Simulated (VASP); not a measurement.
A run of VASP 6.6.1 is set up as follows.

The input INCAR:

```
PREC = Accurate
ENCUT = 520
EDIFF = 1E-6
ISMEAR = -1
SIGMA = 0.08
LREAL = F
LASPH = T
NELM = 80
ALGO = Normal
ISIF = 2
LWAVE = F
LCHARG = T
GGA = PE
LELF = T
LVHAR = T
NBANDS = 22
```

File KPOINTS:

```
regular mesh
0
Gamma
  11 11 11
```

The input POSCAR:

```
Rh
1.0
    0.0000000000      2.7568266508      2.7568266508
    2.7568266508      0.0000000000      2.7568266508
    2.7568266508      2.7568266508      0.0000000000
Rh
2
Direct
    0.0000000000      0.0000000000      0.0000000000
    0.2500000000      0.2500000000      0.2500000000
```

Potentials or basis: VASP PAW PBE potentials, release 64 (Rh_pv).

Launch:

```console
$ cat potpaw_PBE.64/Rh_pv/POTCAR > POTCAR
$ mpirun -np 1 vasp_std > vasp.out
```

(1) Estimate the band gap on the k mesh.

(2) What does it give for the pressure?

Answers

(1) zero (bands 15 and 16 overlap by 1.12 eV).

(2) 0.1 GPa.

Cost: the PBE single point behind this (2 atoms in its input) took 58 s of wall time on one MPI rank of AMD EPYC 7R13. The host was shared with other jobs.
